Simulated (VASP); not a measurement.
Write the native input for VASP 6.6.1 that does the following.

| Item | Value |
| --- | --- |
| Task | single point |
| Functional | PBE |
| Potentials or basis | VASP PAW PBE potentials, release 64 (Cd, S) |
| Cutoff | 500 eV |
| k mesh | 8 × 8 × 8 |
| Occupations | gaussian, width 0.02 eV |
| Spin | no spin polarisation |
| Dipole correction | no |
| Further INCAR settings | ALGO = Normal; EDIFF = 1e-06; NBANDS = 16 |

The structure of CdS lies in POSCAR:

```
CdS
1.0
    0.0000000000      2.9634018999      2.9634018999
    2.9634018999      0.0000000000      2.9634018999
    2.9634018999      2.9634018999      0.0000000000
Cd S
1 1
Direct
    0.0000000000      0.0000000000      0.0000000000
    0.2500000000      0.2500000000      0.2500000000
```

One way to write it, as run:

INCAR

```
PREC = Accurate
ENCUT = 500
EDIFF = 1E-6
ISMEAR = 0
SIGMA = 0.02
LREAL = F
LASPH = T
NELM = 120
ALGO = Normal
ISIF = 2
LWAVE = F
LCHARG = F
GGA = PE
NBANDS = 16
GGA_COMPAT = F
```

KPOINTS

```
Automatic mesh
0
Gamma
  8 8 8
```

Potentials or basis: VASP PAW PBE potentials, release 64 (Cd, S).

Run with:

```bash
$ cat potpaw_PBE.64/Cd/POTCAR potpaw_PBE.64/S/POTCAR > POTCAR
$ mpirun -np 1 vasp_std > vasp.out
```

It gave:

```json
{"Pressure": "0.3 GPa", "Band gap on the k mesh": "1.04 eV"}
```

It took 7.3 s on 1 thread of Intel Xeon 8481C, with other jobs on the host, peak memory 0.18 GiB.
